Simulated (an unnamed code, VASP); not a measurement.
One calculation of Ge2Sb2Te5, two programs

File INCAR:

```
SYSTEM = Ge2Sb2Te5
PREC = Accurate
ENCUT = 520
EDIFF = 1E-6
ISMEAR = 0
SIGMA = 0.03
LREAL = .False.
LASPH = .True.
NELM = 60
ALGO = Normal
ISIF = 2
LWAVE = .False.
LCHARG = .False.
GGA = PE
NBANDS = 44
```

The input KPOINTS:

```
Automatic mesh
0
Gamma
  9 9 2
  0 0 0
```

The input POSCAR:

```
Ge2Sb2Te5
1.0
    4.0650000000      0.0000000000      0.0000000000
   -2.0325000000      3.5203932664      0.0000000000
    0.0000000000      0.0000000000     18.6894000000
Ge Sb Te
2 2 5
Direct
    0.0000000000      0.0000000000      0.3314713560
    0.0000000000      0.0000000000      0.6685286440
    0.3333333333      0.6666666667      0.1121550832
    0.6666666667      0.3333333333      0.8878449168
    0.0000000000      0.0000000000      0.0000000000
    0.3333333333      0.6666666667      0.7913602895
    0.6666666667      0.3333333333      0.2086397105
    0.3333333333      0.6666666667      0.4097504733
    0.6666666667      0.3333333333      0.5902495267
```

Input for the unnamed code:

```yaml
crystal:
  lattice:
    - [4.065, 0.0, 0.0]
    - [-2.0325, 3.5203932664, 0.0]
    - [0.0, 0.0, 18.6894]
  atoms:
    - { symbol: Ge, position: [0.0, 0.0, 0.331471356] }
    - { symbol: Ge, position: [0.0, 0.0, 0.668528644] }
    - { symbol: Sb, position: [0.3333333333, 0.6666666667, 0.1121550832] }
    - { symbol: Sb, position: [0.6666666667, 0.3333333333, 0.8878449168] }
    - { symbol: Te, position: [0.0, 0.0, 0.0] }
    - { symbol: Te, position: [0.3333333333, 0.6666666667, 0.7913602895] }
    - { symbol: Te, position: [0.6666666667, 0.3333333333, 0.2086397105] }
    - { symbol: Te, position: [0.3333333333, 0.6666666667, 0.4097504733] }
    - { symbol: Te, position: [0.6666666667, 0.3333333333, 0.5902495267] }
basis:
  ecutwfc: 420
kpoints:
  mp_grid: { grid: [9, 9, 2] }
hamiltonian:
  xc: pbe
  pseudopotentials: { kind: paw, paw: { folder: soft_1 } }
scf:
  occupations: { method: gaussian, width: 0.03 }
output:
  forces: true
  stress: true
  eigenvalues: true
```

Alike in both runs: task single point; functional PBE; k mesh 9 × 9 × 2; occupations gaussian, width 0.03 eV; no spin polarisation.

|  | VASP | unnamed code |
| --- | --- | --- |
| version | VASP 6.6.1 | unnamed code |
| potentials or method | VASP PAW PBE potentials, release 64 (Ge_d, Sb, Te) | scalar-relativistic, plane waves, PAW |
| plane-wave cutoff (eV) | 520 | 420 |
| valence electrons in the cell | 68 | 138 |

The unnamed code gave:

| Property | Result |
| --- | --- |
| gap on the k mesh at the Fermi level (eV) | none |
| pressure (GPa) | 3.4 |
| traceless stress, the component that is largest in VASP (GPa) | -1.80 |
| rms of the force components (eV/Å) | 0.116 |

Question: Which values does VASP return?

Answer: gap on the k mesh at the Fermi level (eV): none; pressure (GPa): 3.4; traceless stress, the component that is largest in VASP (GPa): -1.79; rms of the force components (eV/Å): 0.128.

Atom by atom the forces differ by 0.012 eV/Å (rms over components). A gap of «none» marks a metal or a gap that the smearing closes. VASP's potentials hold 68 valence electrons a cell and the unnamed code's 138, so a difference there can come from the potentials and not from the codes.

Neither program's run includes spin-orbit coupling.

How long it took:

- unnamed code: 27 s of wall time on 2 threads of an Arm Neoverse N1, started by `dft run input.yaml --threads 2 --pin off --max-ram 4096MiB --backend cpu --events-out ev --progress --plain --runs-dir out`.

Each time is that of a single run on a shared host, so it is rough. A time includes anything else that the run computed. The unnamed code was a development build.
